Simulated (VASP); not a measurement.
# TiAl (P4/mmm) in VASP: further runs, part 3 of 3

VASP 6.6.1. Earlier steps stand in the parts before.

### Step 4. Relaxation of cell and atoms, PBEsol, target pressure 40 GPa, at which the enthalpy is minimised

This run uses another cell than the first one, of 12.80 Å³/atom.

Input file INCAR:

```
SYSTEM = TiAl
PREC = Accurate ; ENCUT = 600
EDIFF = 1E-7 ; ISMEAR = 0
SIGMA = 0.1 ; LREAL = .FALSE.
LASPH = .TRUE. ; NELM = 100
ALGO = Fast ; ISIF = 3
LWAVE = .FALSE. ; LCHARG = .FALSE.
GGA = PS ; IBRION = 2
NSW = 70 ; EDIFFG = -0.008
PSTRESS = 400.0
```

Input file KPOINTS:

```
regular mesh
0
G
  16 16 12
  0 0 0
```

Input file POSCAR:

```
TiAl
1.0
    2.6063763017      0.0000000000      0.0000000000
    0.0000000000      2.6063763017      0.0000000000
    0.0000000000      0.0000000000      3.7671129213
Ti Al
1 1
Direct
    0.5000000000      0.5000000000      0.5000000000
    0.0000000000      0.0000000000      0.0000000000
```

Potentials or basis: VASP PAW PBE potentials, release 64 (Ti_sv, Al).

Run with:

```bash
$ cat potpaw_PBE.64/Ti_sv/POTCAR potpaw_PBE.64/Al/POTCAR > POTCAR
$ mpirun -np 1 vasp_std > vasp.out
```

OUTCAR:

```text
SYSTEM = TiAl
   PREC = Accurate
   ENCUT = 600
   EDIFF = 1E-7
   ISMEAR = 0
   LREAL = .FALSE.
   LASPH = .TRUE.
   NELM = 100
   ISIF = 3
   GGA = PS
   IBRION = 2
   NSW = 70
   EDIFFG = -0.008
   PSTRESS = 400.0

 ion  position               nearest neighbor table
   1  0.500  0.500  0.500-   2 2.64   2 2.64   2 2.64   2 2.64   2 2.64   2 2.64   2 2.64   2 2.64

   2  0.000  0.000  0.000-   1 2.64   1 2.64   1 2.64   1 2.64   1 2.64   1 2.64   1 2.64   1 2.64

  LATTYP: Found a simple tetragonal cell.
 ALAT       =     2.6063763017
 C/A-ratio  =     1.4453449868

  Lattice vectors:

 A1 = (   2.6063763017,   0.0000000000,   0.0000000000)
 A2 = (   0.0000000000,   2.6063763017,   0.0000000000)
 A3 = (   0.0000000000,   0.0000000000,   3.7671129213)

Analysis of symmetry for initial positions (statically):
=====================================================================
 Subroutine PRICEL returns:
 Original cell was already a primitive cell.

 Routine SETGRP: Setting up the symmetry group for a
 simple tetragonal supercell.

 Subroutine GETGRP returns: Found 16 space group operations
 (whereof 16 operations were pure point group operations)
 out of a pool of 16 trial point group operations.

The static configuration has the point symmetry D_4h.

Analysis of symmetry for dynamics (positions and initial velocities):
=====================================================================
 Subroutine PRICEL returns:
 Original cell was already a primitive cell.

 Routine SETGRP: Setting up the symmetry group for a
 simple tetragonal supercell.

 Subroutine GETGRP returns: Found 16 space group operations
 (whereof 16 operations were pure point group operations)
 out of a pool of 16 trial point group operations.

The dynamic configuration has the point symmetry D_4h.

 Subroutine INISYM returns: Found 16 space group operations
 (whereof 16 operations are pure point group operations),
 and found     1 'primitive' translations

----------------------------------------------------------------------------------------

                                     Primitive cell

  volume of cell :      25.5907

  direct lattice vectors                    reciprocal lattice vectors
     2.606376302  0.000000000  0.000000000     0.383674452  0.000000000  0.000000000
     0.000000000  2.606376302  0.000000000     0.000000000  0.383674452  0.000000000
     0.000000000  0.000000000  3.767112921     0.000000000  0.000000000  0.265455276

  length of vectors
     2.606376302  2.606376302  3.767112921     0.383674452  0.383674452  0.265455276

  position of ions in fractional coordinates (direct lattice)
     0.500000000  0.500000000  0.500000000
     0.000000000  0.000000000  0.000000000

  ion indices of the primitive-cell ions
   primitive index   ion index
                 1           1
                 2           2

----------------------------------------------------------------------------------------

 KPOINTS: regular mesh

Automatic generation of k-mesh.
 Grid dimensions read from file:
 generate k-points for:   16   16   12

 Generating k-lattice:

  Cartesian coordinates                     Fractional coordinates (reciprocal lattice)
     0.023979653  0.000000000  0.000000000     0.062500000  0.000000000  0.000000000
     0.000000000  0.023979653  0.000000000     0.000000000  0.062500000  0.000000000
     0.000000000  0.000000000  0.022121273     0.000000000  0.000000000  0.083333333

  Length of vectors
[... 50 lines left out ...]
   LNONCOLLINEAR =      F non collinear calculations
   LSORBIT =      F    spin-orbit coupling
   LASPH  =      T    aspherical Exc in radial PAW
   ENCUT  =  600.0 eV  44.10 Ry    6.64 a.u.   5.21  5.21  7.52*2*pi/ulx,y,z
   NELM   =    100;   NELMIN=  2; NELMDL= -5     # of ELM steps
   EDIFF  = 0.1E-06   stopping-criterion for ELM
   LREAL  =      F    real-space projection
   EDIFFG = -.8E-02   stopping-criterion for IOM
   NSW    =     70    number of steps for IOM
   IBRION =      2    ionic relax: 0-MD 1-quasi-New 2-CG
   NFREE  =      1    steps in history (QN), initial steepest desc. (CG)
   ISIF   =      3    stress and relaxation
   ISYM   =      2    0-nonsym 1-usesym 2-fastsym
   POTIM  = 0.5000    time-step for ionic-motion
   TEBEG  =    0.0;   TEEND  =   0.0 temperature during run
   PSTRESS=  400.0 pullay stress
   NELECT =      15.0000    total number of electrons
   NUPDOWN=      -1.0000    fix difference up-down
   EMIN   =  10.00;   EMAX   =-10.00  energy-range for DOS
   EFERMI =   0.00;   METHOD = LEGACY
   ISMEAR =     0;   SIGMA  =   0.10  broadening in eV -4-tet -1-fermi 0-gaus
   EFERMI_NEDOS =   21; number of points for ismear=-14 and -15
   IALGO  =     68    algorithm
   IMIX   =      4    mixing-type and parameters
     AMIX     =   0.40;   BMIX     =  1.00
     AMIX_MAG =   1.60;   BMIX_MAG =  1.00
  volume/ion in A,a.u.               =      12.80        86.35
  Fermi-wavevector in a.u.,A,eV,Ry     =   1.370075  2.589066 25.539565  1.877105
  Thomas-Fermi vector in A             =   2.495893
   LORBIT       =      0    0 simple, 1 ext, 2 COOP (PROOUT), +10 PAW based schemes
   GGA     = PS    functional components
   LHFCALC =     F    Hartree Fock is set to
   AEXX    =    0.0000 exact exchange contribution
   IVDW    =     0    specifies the selected vdW correction
   LEPSILON=     F    determine dielectric tensor
   LRPA    =     F    only Hartree local field effects (RPA)
 conjugate gradient relaxation of ions
 non-spin polarized calculation
 RMM-DIIS sequential band-by-band and
 Gauss-broadening in eV      SIGMA  =   0.10
  energy-cutoff  :      600.00
  volume of cell :       25.59
 maximum number of plane-waves:       888
 NGX is ok and might be reduce to    24

--------------------------------------- Ionic step        1  -------------------------------------------

 number of electron      15.0000002 magnetization

 Free energy of the ion-electron system (eV)
  ---------------------------------------------------
  ext. energy  EPLUGINS =         0.00000000
  ---------------------------------------------------
  free energy    TOTEN  =       -12.66130264 eV

  energy without entropy =      -12.65310327  energy(sigma->0) =      -12.65720296

------------------------ aborting loop because EDIFF is reached ----------------------------------------

  FORCE on cell =-STRESS in cart. coord.  units (eV):
  Direction    XX          YY          ZZ          XY          YZ          ZX
  --------------------------------------------------------------------------------------
  -------------------------------------------------------------------------------------
  Total        6.0009994      6.0009994      5.9448181      0.0000000     -0.0000000      0.0000000
  in kB      375.7087353    375.7087353    372.1913540      0.0000000     -0.0000000      0.0000000
  external PRESSURE =     -25.4637251 kB  Pullay stress =     400.0000000 kB
[... 253 lines left out ...]
--------------------------------------- Ionic step        8  -------------------------------------------

 number of electron      15.0000001 magnetization

 Free energy of the ion-electron system (eV)
  ---------------------------------------------------
  ext. energy  EPLUGINS =         0.00000000
  ---------------------------------------------------
  free energy    TOTEN  =       -12.59734828 eV

  energy without entropy =      -12.58899936  energy(sigma->0) =      -12.59317382

 E-fermi :  11.0389     XC(G=0): -12.2591

 val. band max:       11.0338308962   @ k =   0.4375   0.1250   0.1667
 cond. band min:      11.0486509101   @ k =   0.3750   0.3125   0.0000
 fundamental gap:      0.0148200139
 Fermi energy:        11.0388864883

 k-point     1 :       0.0000    0.0000    0.0000
  band No.  band energies     occupation
      1     -44.8208      2.00000
      2     -21.3667      2.00000
      3     -20.6503      2.00000
      4     -20.6503      2.00000
      5       0.8825      2.00000
      6       8.6084      2.00000
      7       9.7768      2.00000
      8      11.2443      0.00367
      9      13.8682      0.00000
     10      13.8682      0.00000
     11      15.4287      0.00000
[... 309 lines left out ...]
 k-point    24 :       0.5000    0.1250    0.0000
  band No.  band energies     occupation
      1     -44.6505      2.00000
      2     -21.6420      2.00000
      3     -21.2114      2.00000
      4     -20.7009      2.00000
      5       6.0890      2.00000
      6       6.6044      2.00000
      7       9.0175      2.00000
      8      11.1211      0.24518
      9      12.4132      0.00000
     10      13.3389      0.00000
     11      16.8613      0.00000

 [... further k-points ...]

------------------------ aborting loop because EDIFF is reached ----------------------------------------

  FORCE on cell =-STRESS in cart. coord.  units (eV):
  Direction    XX          YY          ZZ          XY          YZ          ZX
  --------------------------------------------------------------------------------------
  -------------------------------------------------------------------------------------
  Total        6.3247678      6.3247678      6.3226549      0.0000000      0.0000000      0.0000000
  in kB      400.1276038    400.1276038    399.9939303      0.0000000      0.0000000      0.0000000
  external PRESSURE =       0.0830460 kB  Pullay stress =     400.0000000 kB
[... 21 lines left out ...]
  energy  without entropy=      -12.5889993607  energy(sigma->0) =      -12.59317382

  enthalpy is  TOTEN    =        -6.2745974779 eV   P V=        6.3227507981

 reached required accuracy - stopping structural energy minimisation
```

Run time: 7.7 min. Hardware: 1 thread of AMD EPYC 9R45 (Zen 5), shared host; peak memory 0.24 GiB.

What came out:

| Quantity | Value |
| --- | --- |
| Free energy | -12.5973 eV |
| Relaxed volume | 12.66 Å³/atom |
| Relaxed cell | a = 2.606 Å, b = 2.606 Å, c = 3.729 Å, α = 90.00°, β = 90.00°, γ = 90.00° |
| Space group after relaxing (to 0.1 Å) | P4/mmm (No. 123) |
| Energy change on relaxing (the run minimises the enthalpy) | +32.0 meV/atom |
| Ionic steps | 8 |
| Pressure after relaxing | 40.0 GPa |
| Band gap on the k mesh | zero (an odd number of electrons rules out a gap without spin polarisation) |

Step by step:
```tsv
step	energy change (eV)	largest force (eV/Å)	pressure (GPa)	volume (Å³)
1	0.0000	0.0000	37.45	25.59
2	0.1917	0.0000	45.00	24.84
3	0.0618	0.0000	39.98	25.33
4	0.0631	0.0000	40.01	25.33
5	0.0632	0.0000	40.02	25.33
6	0.0635	0.0000	40.01	25.33
7	0.0645	0.0000	40.00	25.32
8	0.0640	0.0000	40.01	25.33
```

Final structure:
```cif
data_structure
_symmetry_space_group_name_H-M 'P 1'
_symmetry_Int_Tables_number 1
_cell_length_a 2.6061
_cell_length_b 2.6061
_cell_length_c 3.7288
_cell_angle_alpha 90.000
_cell_angle_beta 90.000
_cell_angle_gamma 90.000
_cell_volume 25.33
loop_
_atom_site_label
_atom_site_type_symbol
_atom_site_fract_x
_atom_site_fract_y
_atom_site_fract_z
_atom_site_occupancy
Ti1 Ti 0.50000 0.50000 0.50000 1
Al1 Al 0.00000 0.00000 0.00000 1
```

Levels at points of the mesh, in eV from the Fermi level:
| k point | band 3 | band 4 | band 5 | band 6 | band 7 | band 8 | band 9 | band 10 | band 11 |
| --- | --- | --- | --- | --- | --- | --- | --- | --- | --- |
| (0.00, 0.00, 0.00) | -31.69 | -31.69 | -10.16 | -2.43 | -1.26 | 0.21 | 2.83 | 2.83 | 4.39 |
| (0.50, 0.00, 0.00) | -32.27 | -31.60 | -5.30 | -4.56 | -2.22 | -0.38 | 2.16 | 3.37 | 5.97 |
| (0.50, 0.50, 0.00) | -32.54 | -32.14 | -4.05 | -0.83 | -0.50 | -0.50 | -0.23 | -0.23 | 5.74 |
| (0.00, 0.00, 0.50) | -31.69 | -31.69 | -8.21 | -5.74 | -1.00 | 0.82 | 2.34 | 2.34 | 4.41 |
| (0.50, 0.00, 0.50) | -32.31 | -31.59 | -5.65 | -3.25 | -1.30 | -0.76 | 1.81 | 2.21 | 2.99 |
| (0.50, 0.50, 0.50) | -32.53 | -32.18 | -3.44 | -2.92 | -2.92 | 2.81 | 2.90 | 3.30 | 5.37 |

Caveat: the cell is relaxed towards a set pressure, so the run minimises the enthalpy, not the energy; the PAW data sets were made with another functional, which shifts forces and pressure a little.

### Step 5. Relaxation of cell and atoms, PBEsol, target pressure 20 GPa, at which the enthalpy is minimised

This run uses another cell than the first one, of 13.83 Å³/atom.

Input file INCAR:

```
SYSTEM = TiAl
ALGO = Fast
EDIFF = 1E-7
EDIFFG = -0.008
ENCUT = 600
GGA = PS
IBRION = 2
ISIF = 3
ISMEAR = 0
LASPH = .True.
LCHARG = .False.
LREAL = .False.
LWAVE = .False.
NELM = 80
NSW = 70
PREC = Accurate
PSTRESS = 200.0
SIGMA = 0.1
```

Input file KPOINTS:

```
k-points
0
Gamma
  14 14 10
  0 0 0
```

Input file POSCAR:

```
TiAl
1.0
    2.6748534157      0.0000000000      0.0000000000
    0.0000000000      2.6748534157      0.0000000000
    0.0000000000      0.0000000000      3.8666172072
Ti Al
1 1
Direct
    0.5000000000      0.5000000000      0.5000000000
    0.0000000000      0.0000000000      0.0000000000
```

Run with:

```bash
$ cat potpaw_PBE.64/Ti_sv/POTCAR potpaw_PBE.64/Al/POTCAR > POTCAR
$ mpirun -np 1 vasp_std > vasp.out
```

It took 2.7 min on 1 thread of AMD EPYC 9R45 (Zen 5), shared host; peak memory 0.2 GiB.

It converged, with:

| Quantity | Value |
| --- | --- |
| Free energy | -13.0359 eV |
| Relaxed volume | 13.86 Å³/atom |
| Relaxed cell | a = 2.677 Å, b = 2.677 Å, c = 3.869 Å, α = 90.00°, β = 90.00°, γ = 90.00° |
| Space group after relaxing (to 0.1 Å) | P4/mmm (No. 123) |
| Energy change on relaxing (the run minimises the enthalpy) | -3.6 meV/atom |
| Ionic steps | 3 |
| Pressure after relaxing | 20.0 GPa |
| Band gap on the k mesh | zero (an odd number of electrons rules out a gap without spin polarisation) |

Step by step:
```tsv
step	energy change (eV)	largest force (eV/Å)	pressure (GPa)	volume (Å³)
1	0.0000	0.0000	20.41	27.67
2	-0.0177	0.0000	19.45	27.81
3	-0.0073	0.0000	19.99	27.72
```

Final structure:
```
Ti Al
1.0
     2.67669    0.00000    0.00000
     0.00000    2.67669    0.00000
     0.00000    0.00000    3.86939
Ti Al
1 1
Direct
  0.50000 0.50000 0.50000
  0.00000 0.00000 0.00000
```

Levels at points of the mesh, in eV from the Fermi level:
```
           k point  band 6  band 7  band 8  band 9  band 10  band 11
(0.00, 0.00, 0.00)   -2.22   -1.08   -0.13    2.60     2.60     3.99
(0.50, 0.00, 0.00)   -4.55   -2.04   -0.32    2.02     3.06     5.65
(0.50, 0.50, 0.00)   -0.63   -0.38   -0.38   -0.30    -0.30     5.19
(0.00, 0.00, 0.50)   -5.59   -0.87    0.69    2.18     2.18     4.01
(0.50, 0.00, 0.50)   -3.16   -1.26   -0.92    1.60     2.07     2.76
(0.50, 0.50, 0.50)   -2.63   -2.63    2.58    2.76     2.77     4.92
```

Caveat: the cell is relaxed towards a set pressure, so the run minimises the enthalpy, not the energy; the PAW data sets were made with another functional, which shifts forces and pressure a little.

### Step 6. Overview

```tsv
task	cell	k mesh	cutoff (eV)	gap on the mesh (eV)	pressure (GPa)
single point	a = 2.810, b = 2.810, c = 4.064 Å, 2 atoms	14 × 14 × 10	520	none	-1.9
single point	a = 2.605, b = 2.605, c = 3.732 Å, 2 atoms	16 × 16 × 12	520	none	40.0
relaxation of cell and atoms	relaxed to 40 GPa from a = 2.606, b = 2.606, c = 3.767 Å, 2 atoms	16 × 16 × 12	600	none	40.0
relaxation of cell and atoms	relaxed to 20 GPa from a = 2.675, b = 2.675, c = 3.867 Å, 2 atoms	14 × 14 × 10	600	none	20.0
```

Alike in all rows: level PBEsol; potentials or basis VASP PAW PBE potentials, release 64 (Ti_sv, Al); no spin polarisation; smearing gaussian 0.1 eV.

Caveats: the PAW data sets were made with another functional, which shifts forces and pressure a little; the cell is relaxed towards a set pressure, so the run minimises the enthalpy, not the energy (at least some runs); the cell stands under pressure (at least some runs).

Total energies depend on the potentials used, so only differences within one code and one set of settings carry meaning.

The gap in the log of VASP goes by the Fermi energy; the results here count the filled bands.